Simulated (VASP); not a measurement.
Input of a VASP 6.6.1 run:

INCAR

```
SYSTEM = MgIr4C3
PREC = Accurate ; ENCUT = 600
EDIFF = 1E-6 ; ISMEAR = 0
SIGMA = 0.2 ; LREAL = .FALSE.
LASPH = .TRUE. ; NELM = 120
ALGO = Normal ; ISIF = 2
LWAVE = .FALSE. ; LCHARG = .TRUE.
GGA = PE ; LELF = .TRUE.
LVHAR = .TRUE. ; NBANDS = 35
GGA_COMPAT = .FALSE.
```

Contents of KPOINTS:

```
regular mesh
0
G
  4 4 4
  0 0 0
```

The input POSCAR:

```
MgIr4C3
1.0
    0.0000000000      4.3014635181      4.3014635181
    4.3014635181      0.0000000000      4.3014635181
    4.3014635181      4.3014635181      0.0000000000
Mg Ir C
1 4 3
Direct
    0.2500000000      0.2500000000      0.2500000000
    0.6248171570      0.6248171570      0.6248171570
    0.6248171570      0.6248171570      0.1255485291
    0.6248171570      0.1255485291      0.6248171570
    0.1255485291      0.6248171570      0.6248171570
    0.0000000000      0.0000000000      0.0000000000
    0.5000000000      0.5000000000      0.5000000000
    0.7500000000      0.7500000000      0.7500000000
```

Potentials or basis: VASP PAW PBE potentials, release 64 (Mg, Ir, C).

Launch:

```console
$ cat potpaw_PBE.64/Mg/POTCAR potpaw_PBE.64/Ir/POTCAR potpaw_PBE.64/C/POTCAR > POTCAR
$ mpirun -np 1 vasp_std > vasp.out
```

(1) What does it give for the band gap on the k mesh?

(2) Predict the pressure.

(3) Estimate the largest force.

Results:

(1) zero (bands 25 and 26 overlap by 0.11 eV).

(2) 1.3 GPa.

(3) 0.054 eV/Å.

Caveat: spin-orbit coupling is left out, which moves the levels of the heavy elements.

The PBE single point behind this (8 atoms in its input) took 87 s (wall time) on one MPI rank of Intel Xeon Platinum 8259CL (Skylake/Cascade Lake). The host was shared with other jobs, which can slow a run.
